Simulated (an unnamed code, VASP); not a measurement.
One calculation of Be, two programs

```
Be
1.0
     2.15233    0.00000    0.00000
    -1.07616    1.86397    0.00000
     0.00000    0.00000    2.01108
Be
1
Direct
  0.00000 0.00000 0.00000
```

Alike in both runs: task relaxation of cell and atoms; functional PBE; k mesh 9 × 9 × 8; occupations gaussian, width 0.1 eV; no spin polarisation.

|  | VASP | unnamed code |
| --- | --- | --- |
| version | VASP 6.6.1 | unnamed code |
| potentials or method | VASP PAW PBE potentials, release 64 (Be), cutoff 600 eV | scalar-relativistic, plane waves, PAW |
| valence electrons in the cell | 2 | 2 |

The unnamed code gave:

| Quantity | Value |
| --- | --- |
| gap on the k mesh at the Fermi level, each at its own relaxed structure (eV) | none |
| relaxed volume (Å³/atom) | 9.89 |
| relaxed cell length with the largest relative difference (Å) | 2.495 |

Task: What did VASP give for the same quantities?

Result: gap on the k mesh at the Fermi level, each at its own relaxed structure (eV): none; relaxed volume (Å³/atom): 9.87; relaxed cell length with the largest relative difference (Å): 2.486.

A gap of «none» marks a metal or a gap that the smearing closes.

The k mesh is coarse, so the values compare programs but aren't converged. Noted on VASP's run: the volume moved by over 15 %.
